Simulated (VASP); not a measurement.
Set up this calculation in VASP 6.6.1, as the native input.

* Task: single point
* Functional: LDA
* Potentials or basis: VASP PAW LDA potentials, release 64 (Ga_d, As)
* Cutoff: 500 eV
* k mesh: 12 × 12 × 12
* Occupations: gaussian, width 0.1 eV
* Spin: no spin polarisation
* Dipole correction: no
* Further INCAR settings: ALGO = Normal; EDIFF = 1e-06; NBANDS = 16

The structure of GaAs lies in POSCAR:

```
GaAs
1.0
    0.0000000000      2.8016907960      2.8016907960
    2.8016907960      0.0000000000      2.8016907960
    2.8016907960      2.8016907960      0.0000000000
Ga As
1 1
Direct
    0.0000000000      0.0000000000      0.0000000000
    0.7500000000      0.7500000000      0.7500000000
```

The input as run:

INCAR

```
SYSTEM = GaAs
ALGO = Normal ; EDIFF = 1E-6
ENCUT = 500 ; GGA_COMPAT = .False.
ISIF = 2 ; ISMEAR = 0
LASPH = .True. ; LCHARG = .False.
LREAL = .False. ; LWAVE = .False.
NBANDS = 16 ; NELM = 120
PREC = Accurate ; SIGMA = 0.1
```

KPOINTS

```
k-points
0
Gamma
  12 12 12
  0 0 0
```

Potentials or basis: VASP PAW LDA potentials, release 64 (Ga_d, As).

Launch:

```console
$ cat potpaw_LDA.64/Ga_d/POTCAR potpaw_LDA.64/As/POTCAR > POTCAR
$ mpirun -np 1 vasp_std > vasp.out
```

Results of the run:

- Pressure: 0.3 GPa
- Band gap on the k mesh: 0.54 eV

Caveat: semilocal functionals underestimate gaps, and a narrow one can read as zero.

Wall time 80 s on 1 thread of Intel(R) Xeon(R) Processor (Emerald Rapids), with other jobs on the host, peak memory 0.18 GiB.
